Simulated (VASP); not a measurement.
Here is a VASP 6.6.1 calculation.

Contents of INCAR:

```
ALGO = Fast
EDIFF = 1E-6
ENCUT = 520
GGA = PE
ISIF = 2
ISMEAR = 0
LASPH = T
LCHARG = F
LREAL = F
LWAVE = F
NBANDS = 7
NELM = 60
PREC = Accurate
SIGMA = 0.1
```

KPOINTS

```
k-points
0
Gamma
  18 18 18
```

File POSCAR:

```
Mg
1.0
    3.0201518811      0.0000000000      0.0000000000
    0.0000000000      3.0201518811      0.0000000000
    0.0000000000      0.0000000000      3.0216102184
Mg
1
Direct
    0.0000000000      0.0000000000      0.0000000000
```

Potentials or basis: VASP PAW PBE potentials, release 64 (Mg).

Command:

```bash
$ cat potpaw_PBE.64/Mg/POTCAR > POTCAR
$ mpirun -np 1 vasp_std > vasp.out
```

(1) Estimate the pressure.

(2) Estimate the band gap on the k mesh.

## Answers

(1) -0.1 GPa.

(2) zero (bands 1 and 2 overlap by 6.43 eV).

Time and hardware: the PBE single point behind this took 50 s (wall time) on one MPI rank of Intel Xeon Platinum 8259CL (Skylake/Cascade Lake). The host was shared, so the time is rough.
